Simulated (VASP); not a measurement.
# Co14NiW5 in VASP: a series of runs

Co14NiW5 is run at these levels: PBE; tasks: single point.

Program: VASP 6.6.1. These are calculated values, not measurements. Logs are shortened: lines on timing, memory, paths and dates and some standing lists are left out, and cuts for length are marked.

## Step 1: The cell of the first run

The cell holds a disordered packing, 20 atoms: a = 6.412 Å, b = 6.156 Å, c = 6.644 Å, α = 89.00°, β = 94.63°, γ = 91.19°.

## Step 2: Single point, PBE

INCAR

```
ALGO     = Normal         # electronic algorithm
EDIFF    = 1E-6           # SCF threshold, eV
ENCUT    = 400            # plane-wave cutoff, eV
GGA      = PE             # functional
GGA_COMPAT= False        
ISIF     = 2              # what is computed and relaxed
ISMEAR   = -1             # smearing method
ISYM     = -1           
LASPH    = True           # aspherical terms in the spheres
LCHARG   = True           # write CHGCAR
LELF     = True           # ELF
LREAL    = Auto         
LVHAR    = True         
LWAVE    = False          # write WAVECAR
NBANDS   = 119            # bands
NELM     = 120            # most SCF steps
PREC     = Accurate       # precision mode
SIGMA    = 0.05           # smearing width, eV
```

KPOINTS

```
explicit points
1
Reciprocal
  0.25000000   0.25000000   0.25000000 1
```

POSCAR

```
Co14NiW5
1.0
    6.4067140000     -0.0639040000     -0.2633820000
   -0.0639040000      6.1558140000      0.0545630000
   -0.2633820000      0.0545630000      6.6380590000
Co W Ni
14 5 1
Direct
    0.7628053339      0.9024602844      0.5058310349
    0.4547704864      0.2520602743      0.6611529357
    0.2218666736      0.4993059575      0.8011393176
    0.2767443471      0.3597290472      0.2631264024
    0.4821921279      0.6185945480      0.5127472282
    0.5593616005      0.0514381787      0.1733516011
    0.3021146178      0.7199571123      0.1281135845
    0.7821677864      0.1721665776      0.8193505046
    0.9398627456      0.5543130171      0.0597686686
    0.5837594636      0.4099318035      0.9992051330
    0.3254074843      0.9648285383      0.4206296652
    0.6637159577      0.6826782670      0.2210228716
    0.8120424032      0.5632873322      0.7267509532
    0.2511282393      0.1666940881      0.9588786916
    0.0679452962      0.6157382797      0.4517466688
    0.0664045893      0.8779031128      0.8024530583
    0.5418416973      0.8285665229      0.8273271260
    0.9696802713      0.9689097986      0.1880385070
    0.6921540028      0.3230991482      0.3935478197
    0.0430639578      0.2121739517      0.5290137409
```

Potentials or basis: VASP PAW PBE potentials, release 64 (Co, W_sv, Ni).

Command:

```sh
$ cat potpaw_PBE.64/Co/POTCAR potpaw_PBE.64/W_sv/POTCAR potpaw_PBE.64/Ni/POTCAR > POTCAR
$ mpirun -np 1 vasp_std > vasp.out
```

OUTCAR:

```text
EDIFF = 1E-6
   ENCUT = 400
   GGA = PE
   ISIF = 2
   ISMEAR = -1
   ISYM = -1
   LASPH = True
   LREAL = Auto
   NELM = 120
   PREC = Accurate

 ion  position               nearest neighbor table
   1  0.763  0.902  0.506-  12 2.38   5 2.48  13 2.54  20 2.59  18 2.60   6 2.63  16 2.66   8 2.68
                            17 2.68  15 2.71  19 2.72  11 2.85
   2  0.455  0.252  0.661-   8 2.33   3 2.40   5 2.46  19 2.46  11 2.49  14 2.50  10 2.53  20 2.72
                            17 2.86   4 2.87  13 2.97
   3  0.222  0.499  0.801-  14 2.29   2 2.40  15 2.55  16 2.55   7 2.59   9 2.62  10 2.64  13 2.67
                            20 2.72   5 2.72  17 2.85
   4  0.277  0.360  0.263-  14 2.36   7 2.39  15 2.50  20 2.55   5 2.58  11 2.64   9 2.74  19 2.75
                            10 2.75   6 2.76   2 2.87  18 3.10
   5  0.482  0.619  0.513-  12 2.36  11 2.42   2 2.46  19 2.46  17 2.48  13 2.48   1 2.48   4 2.58
                            15 2.65   3 2.72   7 2.78
   6  0.559  0.051  0.173-  19 2.34  11 2.36  12 2.39  14 2.45  10 2.48   7 2.60   1 2.63  18 2.68
                            17 2.69   4 2.76   8 2.93
   7  0.302  0.720  0.128-  12 2.37   4 2.39  11 2.47   9 2.53   3 2.59   6 2.60  17 2.69  18 2.71
                            16 2.71  15 2.78   5 2.78  10 2.84  14 2.97
   8  0.782  0.172  0.819-   2 2.33  10 2.36  13 2.48  17 2.59  16 2.61  20 2.66   1 2.68  18 2.91
                             6 2.93  19 2.98   9 2.98  14 3.08
   9  0.940  0.554  0.060-  13 2.30  12 2.30  10 2.44   7 2.53   3 2.62  15 2.70  18 2.70   4 2.74
                            16 2.75   8 2.98  19 3.14
  10  0.584  0.410  0.999-  12 2.28   8 2.36   9 2.44   6 2.48   2 2.53  13 2.57  14 2.58   3 2.64
                            19 2.70   4 2.75  17 2.81   7 2.84
  11  0.325  0.965  0.421-   6 2.36   5 2.42   7 2.47   2 2.49  20 2.55   4 2.64  18 2.65  15 2.70
                             1 2.85  17 3.05  16 3.17  19 3.20
  12  0.664  0.683  0.221-  10 2.28   9 2.30   5 2.36   7 2.37   1 2.38   6 2.39  19 2.48  18 2.63
                            17 2.81  15 2.94
  13  0.812  0.563  0.727-   9 2.30   5 2.48   8 2.48  16 2.54  17 2.54   1 2.54  15 2.56  10 2.57
                             3 2.67  19 2.73   2 2.97  20 3.02
  14  0.251  0.167  0.959-   3 2.29  16 2.33   4 2.36   6 2.45   2 2.50  10 2.58  18 2.71   7 2.97
                            17 3.01  20 3.06   8 3.08
  15  0.068  0.616  0.452-   4 2.50  20 2.53   3 2.55  13 2.56   5 2.65   9 2.70  11 2.70   1 2.71
                             7 2.78  18 2.82  16 2.86  12 2.94  19 2.98
  16  0.066  0.878  0.802-  14 2.33  13 2.54   3 2.55   8 2.61   1 2.66   7 2.71  20 2.72  18 2.75
                             9 2.75  15 2.86  17 3.06  11 3.17  17 3.39
  17  0.542  0.829  0.827-   5 2.48  13 2.54   8 2.59   1 2.68   7 2.69   6 2.69  12 2.81  10 2.81
                             3 2.85   2 2.86  14 3.01  11 3.05  16 3.06  16 3.39
  18  0.970  0.969  0.188-   1 2.60  12 2.63  11 2.65   6 2.68   9 2.70   7 2.71  14 2.71  20 2.74
                            16 2.75  15 2.82   8 2.91   4 3.10  19 3.23
  19  0.692  0.323  0.394-   6 2.34   2 2.46  20 2.46   5 2.46  12 2.48  10 2.70   1 2.72  13 2.73
                             4 2.75   8 2.98  15 2.98   9 3.14  11 3.20  18 3.23
  20  0.043  0.212  0.529-  19 2.46  15 2.53  11 2.55   4 2.55   1 2.59   8 2.66  16 2.72   3 2.72
                             2 2.72  18 2.74  13 3.02  14 3.06

[... 112 lines left out ...]
  volume/ion in A,a.u.               =      13.07        88.18
  Fermi-wavevector in a.u.,A,eV,Ry     =   1.512298  2.857830 31.117155  2.287046
  Thomas-Fermi vector in A             =   2.622241
   LORBIT       =      0    0 simple, 1 ext, 2 COOP (PROOUT), +10 PAW based schemes
   GGA     = PE    functional components
   LHFCALC =     F    Hartree Fock is set to
   AEXX    =    0.0000 exact exchange contribution
   IVDW    =     0    specifies the selected vdW correction
   LEPSILON=     F    determine dielectric tensor
   LRPA    =     F    only Hartree local field effects (RPA)
 non-spin polarized calculation
  energy-cutoff  :      400.00
  volume of cell :      261.32
 maximum number of plane-waves:      4761
 NGX is ok and might be reduce to    42
   NGX = 21   NGY = 21   NGZ = 21

 number of electron     205.9999983 magnetization

 Free energy of the ion-electron system (eV)
  ---------------------------------------------------
  ext. energy  EPLUGINS =         0.00000000
  ---------------------------------------------------
  free energy    TOTEN  =      -162.85178781 eV

  energy without entropy =     -162.54021760  energy(sigma->0) =     -162.69600270

 E-fermi :   9.3823     XC(G=0): -12.9990

 val. band max:        9.3431359921   @ k =   0.2500   0.2500   0.2500
 cond. band min:       9.3911332136   @ k =   0.2500   0.2500   0.2500
 fundamental gap:      0.0479972214
 Fermi energy:         9.3823429100

 k-point     1 :       0.2500    0.2500    0.2500
  band No.  band energies     occupation
      1     -65.0719      2.00000
      2     -64.9810      2.00000
      3     -64.8081      2.00000
      4     -64.7232      2.00000
      5     -64.7050      2.00000
      6     -29.2494      2.00000
[... 107 lines left out ...]
    114      10.1781      0.00000
    115      10.2808      0.00000
 [bands above 115 left out]

------------------------ aborting loop because EDIFF is reached ----------------------------------------

  FORCE on cell =-STRESS in cart. coord.  units (eV):
  Direction    XX          YY          ZZ          XY          YZ          ZX
  --------------------------------------------------------------------------------------
  -------------------------------------------------------------------------------------
  Total      -30.6103413    -20.8256814    -24.8271689     -1.0700771      6.3857811     -0.3701146
  in kB     -187.6720038   -127.6822536   -152.2153739     -6.5606430     39.1512240     -2.2691728
  external PRESSURE =    -155.8565438 kB  Pullay stress =       0.0000000 kB

 VOLUME and BASIS-vectors are now :
 -----------------------------------------------------------------------------
  energy-cutoff  :      400.00
  volume of cell :      261.32
      direct lattice vectors                 reciprocal lattice vectors
     6.406714000 -0.063904000 -0.263382000     0.156356410  0.001568274  0.006190950
    -0.063904000  6.155814000  0.054563000     0.001568274  0.162475619 -0.001273279
    -0.263382000  0.054563000  6.638059000     0.006190950 -0.001273279  0.150902554

 POSITION                                       TOTAL-FORCE (eV/Angst)
 -----------------------------------------------------------------------------------
      4.69618      5.53423      3.20607        -0.073908      0.073101      0.526627
      2.72334      1.55865      4.28275        -0.705794     -0.251391     -0.375353
      1.17852      3.10317      5.28682         0.146950      0.769760     -0.223900
      1.68073      2.21110      1.69339         0.125620     -0.631681      0.461941
      2.91469      3.80512      3.31040        -0.838332      0.190650      0.350526
      3.53473      0.29036      1.00620        -0.033536     -0.440269     -0.688711
[... 12 lines left out ...]
      4.31013      1.96618      2.44772        -0.031435      0.032820      0.120470
      0.12301      1.33222      3.51186         0.623428     -0.529583      0.278287
 -----------------------------------------------------------------------------------
    total drift:                                0.011205      0.001475     -0.002262

  FREE ENERGIE OF THE ION-ELECTRON SYSTEM (eV)
  ---------------------------------------------------
  free  energy   TOTEN  =      -162.8517878113 eV

  energy  without entropy=     -162.5402175979  energy(sigma->0) =     -162.69600270
```

stdout:

```text
POSCAR found type information on POSCAR CoW Ni
 POSCAR found :  3 types and      20 ions
 scaLAPACK will be used
 LDA part: xc-table for (Slater+PW92), standard interpolation
 POSCAR, INCAR and KPOINTS ok, starting setup
 FFT: planning ... GRIDC
 FFT: planning ... GRID_SOFT
 FFT: planning ... GRID
 WAVECAR not read
 entering main loop
```

It took 2.8 min on 1 thread of AMD EPYC 7R43 (Zen 3), shared host; peak memory 0.24 GiB.

Results:

- Free energy: -162.8518 eV
- Pressure: -15.6 GPa
- Largest force: 1.765 eV/Å

Forces on the atoms (eV/Å):
```
Co  -0.074  0.073  0.527
Co  -0.706 -0.251 -0.375
Co   0.147  0.770 -0.224
Co   0.126 -0.632  0.462
Co  -0.838  0.191  0.351
Co  -0.034 -0.440 -0.689
Co  -0.135  0.381 -0.259
Co   1.492 -0.899  0.283
Co   1.417 -0.276  0.233
Co  -0.985 -0.345 -0.187
Co  -0.332  0.021  0.581
Co   0.703  1.278 -0.267
Co  -0.824 -0.127 -0.839
Co   0.336 -0.140  0.074
W    0.041  0.863 -0.349
W   -0.612 -0.560 -0.138
W   -0.012  0.113  0.641
W   -0.303  0.479 -0.224
W   -0.031  0.033  0.120
Ni   0.623 -0.530  0.278
```

Levels at points of the mesh, in eV from the Fermi level:
| k point | band 101 | band 102 | band 103 | band 104 | band 105 | band 106 |
| --- | --- | --- | --- | --- | --- | --- |
| (0.25, 0.25, 0.25) | -0.10 | -0.06 | -0.04 | 0.01 | 0.09 | 0.13 |

Caveat: the atoms stand as in a frame of molecular dynamics; spin-orbit coupling is left out, which moves the levels of the heavy elements; the run has no spin polarisation. Spin polarisation is off, so any magnetic state and its effect on volume and gap are missing.

## Step 3: Single point, PBE

INCAR

```
  PREC = Accurate
  ENCUT = 400
  EDIFF = 1E-6
  ISMEAR = -1
  SIGMA = 0.05
  LREAL = Auto
  LASPH = T
  NELM = 120
  ALGO = Normal
  ISIF = 2
  LWAVE = F
  LCHARG = F
  GGA = PE
  NBANDS = 119
  ISYM = -1
  GGA_COMPAT = F
```

KPOINTS is that of step 2.

POSCAR

```
Co14NiW5
1.0
    6.4067140000     -0.0639040000     -0.2633820000
   -0.0639040000      6.1558140000      0.0545630000
   -0.2633820000      0.0545630000      6.6380590000
Co W Ni
14 5 1
Direct
    0.7329476563      0.9238384374      0.5160035220
    0.4439796640      0.2443516990      0.6572304781
    0.2434671993      0.4970146633      0.7919048726
    0.2948544983      0.3162764274      0.3083320556
    0.4704928230      0.6028768094      0.5134774447
    0.5571722691      0.0394517698      0.1494378914
    0.3162845957      0.7051599977      0.1338831162
    0.7972137379      0.1513694854      0.8412431368
    0.9685851788      0.5068992059      0.0898821418
    0.5691550128      0.4220294816      1.0016364710
    0.3229481621      0.9468489507      0.4248053254
    0.6917895382      0.6999082065      0.2193497859
    0.8023219122      0.5342340176      0.7305561368
    0.2546257647      0.1637607167      0.9674521674
    0.0715598164      0.6359719701      0.4562579255
    0.0426818761      0.8440565223      0.8024959377
    0.5432181658      0.8125707495      0.8534064836
    0.9748129817      0.9695723422      0.1761715913
    0.7075063882      0.3249798765      0.4064991846
    0.0362650116      0.1870923991      0.5582257146
```

Potentials or basis: VASP PAW PBE potentials, release 64 (Co, W_sv, Ni).

Command:

```sh
$ cat potpaw_PBE.64/Co/POTCAR potpaw_PBE.64/W_sv/POTCAR potpaw_PBE.64/Ni/POTCAR > POTCAR
$ mpirun -np 1 vasp_std > vasp.out
```

It took 2.9 min on 1 thread of AMD EPYC 7R43 (Zen 3), shared host; peak memory 0.25 GiB.

It converged, with:

| Quantity | Value |
| --- | --- |
| Free energy | -163.4192 eV |
| Pressure | -16.7 GPa |
| Largest force | 1.294 eV/Å |

Forces on the atoms (eV/Å):
```
Co  -0.011 -0.470 -0.012
Co   0.630 -1.070  0.004
Co  -0.820  0.703  0.712
Co  -0.150  0.187 -0.494
Co   0.406  0.578  0.030
Co   0.175  0.764  0.950
Co  -0.214 -0.254 -0.040
Co   0.147 -0.105  0.345
Co   0.543 -0.512 -0.336
Co  -0.053 -0.486  0.430
Co  -0.098  0.530  0.700
Co   0.134 -0.458  0.341
Co  -0.290 -0.158 -0.274
Co  -0.532 -0.229 -0.300
W   -0.479 -0.609 -0.991
W    0.361  0.147  0.722
W    0.120  0.388 -1.023
W   -0.444  1.022  0.296
W   -0.669  0.107 -1.025
Ni   1.243 -0.076 -0.036
```

Stress tensor (GPa, compression positive):
```
-19.56  -0.59  -0.51
 -0.59 -13.61   2.30
 -0.51   2.30 -17.05
```

Levels at points of the mesh, in eV from the Fermi level:
| k point | band 101 | band 102 | band 103 | band 104 | band 105 | band 106 |
| --- | --- | --- | --- | --- | --- | --- |
| (0.25, 0.25, 0.25) | -0.13 | -0.09 | -0.07 | 0.06 | 0.07 | 0.20 |

Caveat: the atoms stand as in a frame of molecular dynamics; spin-orbit coupling is left out, which moves the levels of the heavy elements; the run has no spin polarisation. Spin polarisation is off, so any magnetic state and its effect on volume and gap are missing.
